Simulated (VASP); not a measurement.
# LiBe16 (a cell with a defect) in VASP: a series of runs

LiBe16 (a cell with a defect) is run at these levels: PBE; tasks: single point.

All numbers are computed with VASP 6.6.1; they aren't measurements. Logs are shortened: lines on timing, memory, paths and dates and some standing lists are left out, and cuts for length are marked.

## Step 1: The cell of the first run

The cell holds a defect, 17 atoms: a = 4.580 Å, b = 3.966 Å, c = 7.177 Å, α = 90.00°, β = 90.00°, γ = 90.00°.

## Step 2: Single point, PBE

INCAR reads:

```
SYSTEM = LiBe16
ALGO = Normal ; EDIFF = 1E-7
ENCUT = 520 ; GGA = PE
ISIF = 2 ; ISMEAR = 0
LASPH = .True. ; LCHARG = .True.
LELF = .True. ; LREAL = Auto
LVHAR = .True. ; LWAVE = .False.
NBANDS = 32 ; NELM = 100
PREC = Accurate ; SIGMA = 0.1
```

KPOINTS reads:

```
k-points
0
Gamma
  4 4 3
  0 0 0
```

POSCAR reads:

```
LiBe16
1.0
   -2.2900000000     -3.9663960000      0.0000000000
    3.4350000000     -1.9831980000      0.0000000000
    0.0000000000      0.0000000000      7.1768600000
Be Li
16 1
Direct
    0.7463960076      0.4986768144      0.0175236803
    0.5028327267      0.3383985281      0.2593834908
    0.7557512986      0.4899541408      0.4985901913
    0.5690572394      0.2657155977      0.7384216774
    0.5389287557      0.0271274674      0.0009055492
    0.2567689944      0.8479796207      0.2188760823
    0.5029617709     -0.0248318908      0.4819075473
    0.2075643477      1.0244391139      0.6996678213
    0.2292442804      0.3893375261      0.0339224954
    0.0009876262      0.3541157683      0.2679635662
    0.2547332657      0.4654547826      0.5230404383
   -0.0107673718      0.4124825964      0.7786119556
    0.0064996621     -0.0672505891     -0.0352166546
    0.7568200142      0.8395385247      0.2374174778
   -0.0003463608     -0.0295584181      0.4614476247
    0.7840060733      0.8367149659      0.7166315074
    0.3915689489      0.6651274797      0.8244131835
```

Potentials or basis: VASP PAW PBE potentials, release 64 (Be, Li_sv).

On the command line:

```bash
> cat potpaw_PBE.64/Be/POTCAR potpaw_PBE.64/Li_sv/POTCAR > POTCAR
> mpirun -np 1 vasp_std > vasp.out
```

OUTCAR:

```text
SYSTEM = LiBe16
   EDIFF = 1E-7
   ENCUT = 520
   GGA = PE
   ISIF = 2
   ISMEAR = 0
   LASPH = .True.
   LREAL = Auto
   NELM = 100
   PREC = Accurate

 ion  position               nearest neighbor table
   1  0.746  0.499  0.018-  12 2.07  14 2.08   5 2.10  13 2.13   2 2.16  10 2.22  17 2.24   9 2.26
                             5 2.30   4 2.35
   2  0.503  0.338  0.259-   9 2.06   7 2.15   3 2.16   1 2.16   5 2.23  11 2.26   6 2.27  10 2.28
                            10 2.30  14 2.30  14 2.31   6 2.33
   3  0.756  0.490  0.499-  10 2.07  16 2.09   4 2.12   2 2.16  15 2.23   7 2.25  11 2.29  12 2.30
                            11 2.30  14 2.33   7 2.35  15 2.36
   4  0.569  0.266  0.738-  17 1.88   8 1.93  16 1.97  12 2.03   5 2.11   3 2.12   7 2.19  11 2.26
                             1 2.35
   5  0.539  0.027  0.001-  17 2.03   9 2.03   1 2.10  14 2.10   4 2.11   6 2.15  13 2.19   2 2.23
                             1 2.30
   6  0.257  0.848  0.219-   5 2.15  15 2.16  13 2.18   9 2.26   7 2.26   2 2.27  14 2.29  14 2.29
                            10 2.31   2 2.33  10 2.35
   7  0.503  0.975  0.482-   8 2.08   2 2.15  14 2.17  16 2.19   4 2.19   3 2.25   6 2.26  11 2.27
                            15 2.28  15 2.31  11 2.34   3 2.35
   8  0.208  0.024  0.700-  17 1.88  12 1.92   4 1.93  15 1.97   7 2.08  16 2.08  13 2.14  11 2.17
[... 17 lines left out ...]
  17  0.392  0.665  0.824-   8 1.88   4 1.88   9 2.00   5 2.03  16 2.07  12 2.12   1 2.24  13 2.29
                            11 2.39

  LATTYP: Found a simple orthorhombic cell.
 ALAT       =     3.9663962620
 B/A-ratio  =     1.1547004875
 C/A-ratio  =     1.8094157835

  Lattice vectors:

 A1 = (  -3.4350000000,   1.9831980000,   0.0000000000)
 A2 = (  -2.2900000000,  -3.9663960000,   0.0000000000)
 A3 = (   0.0000000000,   0.0000000000,   7.1768600000)

Analysis of symmetry for initial positions (statically):
=====================================================================
 Subroutine PRICEL returns:
 Original cell was already a primitive cell.

 Routine SETGRP: Setting up the symmetry group for a
 simple orthorhombic supercell.

 Subroutine GETGRP returns: Found  1 space group operations
 (whereof  1 operations were pure point group operations)
 out of a pool of  8 trial point group operations.

The static configuration has the point symmetry C_1 .

Analysis of symmetry for dynamics (positions and initial velocities):
=====================================================================
 Subroutine PRICEL returns:
 Original cell was already a primitive cell.

 Routine SETGRP: Setting up the symmetry group for a
 simple orthorhombic supercell.

 Subroutine GETGRP returns: Found  1 space group operations
 (whereof  1 operations were pure point group operations)
 out of a pool of  8 trial point group operations.

The dynamic configuration has the point symmetry C_1 .

 Subroutine INISYM returns: Found  1 space group operations
 (whereof  1 operations are pure point group operations),
 and found     1 'primitive' translations

----------------------------------------------------------------------------------------

                                     Primitive cell

  volume of cell :     130.3755

  direct lattice vectors                    reciprocal lattice vectors
    -2.290000000 -3.966396000  0.000000000    -0.109170306 -0.189088533  0.000000000
     3.435000000 -1.983198000  0.000000000     0.218340611 -0.126059022  0.000000000
     0.000000000  0.000000000  7.176860000     0.000000000  0.000000000  0.139336702

  length of vectors
     4.579999697  3.966396262  7.176860000     0.218340626  0.252118027  0.139336702

  position of ions in fractional coordinates (direct lattice)
     0.746396008  0.498676814  0.017523680
     0.502832727  0.338398528  0.259383491
     0.755751299  0.489954141  0.498590191
     0.569057239  0.265715598  0.738421677
     0.538928756  0.027127467  0.000905549
     0.256768994  0.847979621  0.218876082
[... 9 lines left out ...]
     0.784006073  0.836714966  0.716631507
     0.391568949  0.665127480  0.824413183

  ion indices of the primitive-cell ions
   primitive index   ion index
                 1           1
                 2           2
                 3           3
                 4           4
                 5           5
                 6           6
[... 9 lines left out ...]
                16          16
                17          17

----------------------------------------------------------------------------------------

 KPOINTS: k-points

Automatic generation of k-mesh.
 Grid dimensions read from file:
 generate k-points for:    4    4    3

 Generating k-lattice:

  Cartesian coordinates                     Fractional coordinates (reciprocal lattice)
    -0.027292576 -0.047272133  0.000000000     0.250000000  0.000000000  0.000000000
     0.054585153 -0.031514755  0.000000000     0.000000000  0.250000000  0.000000000
     0.000000000  0.000000000  0.046445567     0.000000000  0.000000000  0.333333333

  Length of vectors
     0.054585156  0.063029507  0.046445567

  Shift w.r.t. Gamma in fractional coordinates (k-lattice)
     0.000000000  0.000000000  0.000000000

 Subroutine IBZKPT returns following result:
 ===========================================

 Found     26 irreducible k-points:

 Following reciprocal coordinates:
            Coordinates               Weight
  0.000000  0.000000  0.000000      1.000000
  0.250000  0.000000  0.000000      2.000000
  0.500000  0.000000  0.000000      1.000000
  0.000000  0.250000  0.000000      2.000000
  0.250000  0.250000  0.000000      2.000000
 -0.250000  0.250000  0.000000      2.000000
[... 16 lines left out ...]
  0.000000  0.500000  0.333333      2.000000
  0.250000  0.500000  0.333333      2.000000
 [... further k-points ...]
   k-points           NKPTS =     26   k-points in BZ     NKDIM =     26   number of bands    NBANDS=     32
   number of dos      NEDOS =    301   number of ions     NIONS =     17
   total plane-waves  NPLWV =  58320
   dimension x,y,z NGX =    36 NGY =   30 NGZ =   54
   dimension x,y,z NGXF=    72 NGYF=   60 NGZF=  108
   ions per type =              16   1
   NGX,Y,Z   is equivalent  to a cutoff of  13.07, 12.57, 12.51 a.u.
   NGXF,Y,Z  is equivalent  to a cutoff of  26.13, 25.15, 25.02 a.u.
 SYSTEM =  LiBe16
   PREC   = accura    normal or accurate (medium, high low for compatibility)
   ISTART =      0    job   : 0-new  1-cont  2-samecut
   ICHARG =      2    charge: 1-file 2-atom 10-const
   ISPIN  =      1    spin polarized calculation?
   LNONCOLLINEAR =      F non collinear calculations
   LSORBIT =      F    spin-orbit coupling
   LASPH  =      T    aspherical Exc in radial PAW
   ENCUT  =  520.0 eV  38.22 Ry    6.18 a.u.   8.52  7.37 13.34*2*pi/ulx,y,z
   NELM   =    100;   NELMIN=  2; NELMDL= -5     # of ELM steps
   EDIFF  = 0.1E-06   stopping-criterion for ELM
   LREAL  =      T    real-space projection
   EDIFFG = 0.1E-05   stopping-criterion for IOM
   NSW    =      0    number of steps for IOM
   IBRION =     -1    ionic relax: 0-MD 1-quasi-New 2-CG
   NFREE  =      0    steps in history (QN), initial steepest desc. (CG)
   ISIF   =      2    stress and relaxation
   ISYM   =      2    0-nonsym 1-usesym 2-fastsym
   POTIM  = 0.5000    time-step for ionic-motion
   TEBEG  =    0.0;   TEEND  =   0.0 temperature during run
   PSTRESS=    0.0 pullay stress
   NELECT =      35.0000    total number of electrons
   NUPDOWN=      -1.0000    fix difference up-down
   EMIN   =  10.00;   EMAX   =-10.00  energy-range for DOS
   EFERMI =   0.00;   METHOD = LEGACY
   ISMEAR =     0;   SIGMA  =   0.10  broadening in eV -4-tet -1-fermi 0-gaus
   EFERMI_NEDOS =   21; number of points for ismear=-14 and -15
   IALGO  =     38    algorithm
   IMIX   =      4    mixing-type and parameters
     AMIX     =   0.40;   BMIX     =  1.00
     AMIX_MAG =   1.60;   BMIX_MAG =  1.00
  volume/ion in A,a.u.               =       7.67        51.75
  Fermi-wavevector in a.u.,A,eV,Ry     =   1.056085  1.995711 15.174786  1.115315
  Thomas-Fermi vector in A             =   2.191307
   LORBIT       =      0    0 simple, 1 ext, 2 COOP (PROOUT), +10 PAW based schemes
   GGA     = PE    functional components
   LHFCALC =     F    Hartree Fock is set to
   AEXX    =    0.0000 exact exchange contribution
   IVDW    =     0    specifies the selected vdW correction
   LEPSILON=     F    determine dielectric tensor
   LRPA    =     F    only Hartree local field effects (RPA)
 non-spin polarized calculation
 Gauss-broadening in eV      SIGMA  =   0.10
  energy-cutoff  :      520.00
  volume of cell :      130.38
 maximum number of plane-waves:      3529
 NGX is ok and might be reduce to    36

 number of electron      34.9999995 magnetization

 Free energy of the ion-electron system (eV)
  ---------------------------------------------------
  ext. energy  EPLUGINS =         0.00000000
  ---------------------------------------------------
  free energy    TOTEN  =       -57.03559760 eV

  energy without entropy =      -57.02056234  energy(sigma->0) =      -57.02807997

 E-fermi :   7.1518     XC(G=0): -10.6534

 val. band max:        7.1314750239   @ k =   0.2500   0.2500   0.0000
 cond. band min:       7.1805872119   @ k =   0.2500   0.0000   0.0000
 fundamental gap:      0.0491121881
 Fermi energy:         7.1517892875

 k-point     1 :       0.0000    0.0000    0.0000
  band No.  band energies     occupation
      1     -39.0750      2.00000
      2      -4.0647      2.00000
      3      -2.1306      2.00000
      4      -1.8418      2.00000
      5       0.9727      2.00000
      6       1.1340      2.00000
[... 757 lines left out ...]
     28      13.3576      0.00000
     29      13.6466      0.00000

 [... further k-points ...]

 [bands above 29 left out]

------------------------ aborting loop because EDIFF is reached ----------------------------------------

  FORCE on cell =-STRESS in cart. coord.  units (eV):
  Direction    XX          YY          ZZ          XY          YZ          ZX
  --------------------------------------------------------------------------------------
  -------------------------------------------------------------------------------------
  Total       10.2241344      6.8625481     14.8314532     -1.0866084      0.2749511     -0.0489071
  in kB      125.6438131     84.3334684    182.2628944    -13.3532695      3.3788584     -0.6010166
  external PRESSURE =     130.7467253 kB  Pullay stress =       0.0000000 kB

 VOLUME and BASIS-vectors are now :
 -----------------------------------------------------------------------------
  energy-cutoff  :      520.00
  volume of cell :      130.38
      direct lattice vectors                 reciprocal lattice vectors
    -2.290000000 -3.966396000  0.000000000    -0.109170306 -0.189088533  0.000000000
     3.435000000 -1.983198000  0.000000000     0.218340611 -0.126059022  0.000000000
     0.000000000  0.000000000  7.176860000     0.000000000  0.000000000  0.139336702

 POSITION                                       TOTAL-FORCE (eV/Angst)
 -----------------------------------------------------------------------------------
      0.00371     -3.94948      0.12577         0.049255      0.073258     -0.029780
      0.01091     -2.66554      1.86156        -0.063383      0.032972      0.056305
     -0.04768     -3.96928      3.57831        -0.015622      0.033560      0.028258
     -0.39041     -2.78407      5.29955        -0.106057     -0.030573      0.054491
     -1.14096     -2.19140      0.00650        -0.059026      0.098320      0.063795
      2.32481     -2.70016      1.57084        -0.067150      0.042407      0.082442
[... 9 lines left out ...]
      1.07874     -4.76905      5.14316        -0.036171     -0.102097      0.008442
      1.38802     -2.87220      5.91670         0.035707     -0.011019     -0.304300
 -----------------------------------------------------------------------------------
    total drift:                                0.004916     -0.005394     -0.002450

  FREE ENERGIE OF THE ION-ELECTRON SYSTEM (eV)
  ---------------------------------------------------
  free  energy   TOTEN  =       -57.0355975993 eV

  energy  without entropy=      -57.0205623390  energy(sigma->0) =      -57.02807997
```

Wall time 94 s (1 thread of Intel Xeon 6975P-C (Granite Rapids), shared host); peak memory 0.26 GiB.

What came out:

```yaml
Free_energy: -57.0356 eV
Largest_force: 0.307 eV/Å
Band_gap_on_the_k_mesh: zero (an odd number of electrons rules out a gap without spin polarisation)
```

Forces in eV/Å, atoms in the order of the input:
```
Be   0.049  0.073 -0.030
Be  -0.063  0.033  0.056
Be  -0.016  0.034  0.028
Be  -0.106 -0.031  0.054
Be  -0.059  0.098  0.064
Be  -0.067  0.042  0.082
Be  -0.041  0.010  0.055
Be   0.182 -0.042 -0.004
Be   0.149 -0.166 -0.048
Be  -0.069  0.049 -0.078
Be  -0.007  0.054 -0.018
Be   0.064  0.013  0.027
Be   0.041 -0.082  0.054
Be  -0.050  0.009  0.047
Be  -0.006  0.018  0.004
Be  -0.036 -0.102  0.008
Li   0.036 -0.011 -0.304
```

Levels at points of the mesh, in eV from the Fermi level:
```csv
k point,band 14,band 15,band 16,band 17,band 18,band 19,band 20,band 21
"(0.00, 0.00, 0.00)",-3.22,-2.80,-0.85,-0.80,-0.10,0.49,0.76,1.48
"(0.50, 0.00, 0.00)",-2.23,-1.91,-1.05,-0.69,-0.32,-0.22,0.12,0.53
"(0.00, 0.50, 0.00)",-3.61,-3.18,-2.64,-2.02,-0.08,0.46,0.93,1.46
"(0.50, 0.50, 0.00)",-1.34,-1.22,-1.01,0.10,0.35,0.80,1.22,2.03
```

Caveat: the k points lie up to 0.40 Å⁻¹ apart, too coarse for converged energies and pressures of a metal; the cutoff is under 1.25 times the usual one of these potentials, so pressure, stress and relaxed cells hold a basis-set (Pulay) error.

## Step 3: Single point, PBE

INCAR reads:

```
SYSTEM = LiBe16
PREC = Accurate
ENCUT = 520
EDIFF = 1E-6
ISMEAR = 0
SIGMA = 0.1
LREAL = Auto
LASPH = .True.
NELM = 60
ALGO = Normal
ISIF = 2
LWAVE = .False.
LCHARG = .True.
GGA = PE
LELF = .True.
LVHAR = .True.
NBANDS = 32
```

KPOINTS reads:

```
regular mesh
0
Gamma
  4 4 3
  0 0 0
```

POSCAR reads:

```
LiBe16
1.0
   -2.2900000000     -3.9663960000      0.0000000000
    3.4350000000     -1.9831980000      0.0000000000
    0.0000000000      0.0000000000      7.1768600000
Be Li
16 1
Direct
    0.7818029509      0.4897271492      0.0217472544
    0.5033092046      0.3589915803      0.2528059625
    0.7574509938      0.5028567033      0.4962642437
    0.5469044385      0.3055869473      0.7255153368
    0.5582398122      0.0625287248     -0.0131561714
    0.2555895691      0.8678763066      0.2146887357
    0.5027269452     -0.0021057629      0.4748597576
    0.2356496566      0.9477839050      0.7063735394
    0.2000586578      0.3084760775      0.0428580187
    0.0021808316      0.3733182255      0.2784213430
    0.2562969025      0.4915111810      0.5186576023
    0.0040810695      0.3962639445      0.7730269226
   -0.0080009876     -0.0879957093     -0.0403783827
    0.7564263509      0.8525238264      0.2345653949
   -0.0001704891     -0.0112140961      0.4720419515
    0.7464082045      0.8330118743      0.7193978982
    0.3914504501      0.6469553219      0.9073091854
```

Potentials or basis: VASP PAW PBE potentials, release 64 (Be, Li_sv).

On the command line:

```bash
> cat potpaw_PBE.64/Be/POTCAR potpaw_PBE.64/Li_sv/POTCAR > POTCAR
> mpirun -np 1 vasp_std > vasp.out
```

It took 91 s on 1 thread of Intel Xeon 6975P-C (Granite Rapids), shared host; peak memory 0.25 GiB.

The run converged. Its results:

```
Free energy            : -57.0423 eV
Largest force          : 0.340 eV/Å
Band gap on the k mesh : zero (an odd number of electrons rules out a gap without spin polarisation)
```

Forces in eV/Å, atoms in the order of the input:
```
Be  -0.068 -0.080 -0.015
Be   0.026 -0.016 -0.044
Be   0.023 -0.027 -0.045
Be   0.119 -0.008 -0.050
Be   0.024 -0.092 -0.059
Be   0.019  0.018  0.028
Be   0.047 -0.037 -0.035
Be  -0.192  0.016  0.016
Be  -0.137  0.144 -0.024
Be   0.000  0.018 -0.004
Be   0.072 -0.043 -0.071
Be  -0.053 -0.015 -0.058
Be   0.007  0.053 -0.027
Be   0.013  0.007 -0.029
Be   0.062 -0.031  0.062
Be   0.040  0.070  0.017
Li  -0.004  0.022  0.339
```

Levels at points of the mesh, in eV from the Fermi level:
```csv
k point,band 13,band 14,band 15,band 16,band 17,band 18,band 19,band 20,band 21,band 22
"(0.00, 0.00, 0.00)",-3.36,-3.27,-2.85,-0.96,-0.89,-0.12,0.47,0.71,1.47,1.64
"(0.50, 0.00, 0.00)",-2.41,-2.27,-1.92,-1.13,-0.72,-0.40,-0.24,0.11,0.49,0.72
"(0.00, 0.50, 0.00)",-3.77,-3.63,-3.19,-2.66,-2.05,-0.07,0.31,0.83,1.48,1.59
"(0.50, 0.50, 0.00)",-4.89,-1.42,-1.21,-1.03,0.09,0.38,0.77,1.17,1.97,3.32
```

Caveat: the k points lie up to 0.40 Å⁻¹ apart, too coarse for converged energies and pressures of a metal; the cutoff is under 1.25 times the usual one of these potentials, so pressure, stress and relaxed cells hold a basis-set (Pulay) error.

The gap in the log of VASP goes by the Fermi energy; the results here count the filled bands.